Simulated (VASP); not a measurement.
Zr: single point with r2SCAN

The system is Zr.

```
Zr
1.0
     3.23200    0.00000    0.00000
    -1.61600    2.79899    0.00000
     0.00000    0.00000    5.14700
Zr
2
Direct
  0.33333 0.66667 0.25000
  0.66667 0.33333 0.75000
```

```json
{"Program": "VASP 6.6.1", "Task": "single point", "Functional": "r2SCAN", "Potentials or basis": "VASP PAW PBE potentials, release 64 (Zr_sv)", "Cutoff": "550 eV", "k mesh": "12 × 12 × 7", "Occupations": "fermi-dirac, width 0.03 eV", "Spin": "collinear spin", "Starting moments": "[0.4, 0.4] μB", "Fixed moment": "0.8 μB", "Dipole correction": "no", "Further INCAR settings": "ALGO = Normal; EDIFF = 1e-06; NBANDS = 23"}
```

```yaml
Pressure: 1.3 GPa
Net_moment: 0.80 μB per cell
Site_moments: Zr +0.23 μB
Valence_electrons_inside_the_program's_atomic_spheres: Zr 9.78
```

Stress tensor (GPa, compression positive):
```
0.83 0.00 0.00
0.00 0.83 0.00
0.00 0.00 2.21
```

It took 16 min on 1 thread of Oxide Virtual Turin-like Processor (shared host), peak memory 0.26 GiB.

Caveat: the PAW data sets were made with another functional, which shifts forces and pressure a little; the total moment is fixed, so each spin has its own Fermi level and the state may be an excited one.
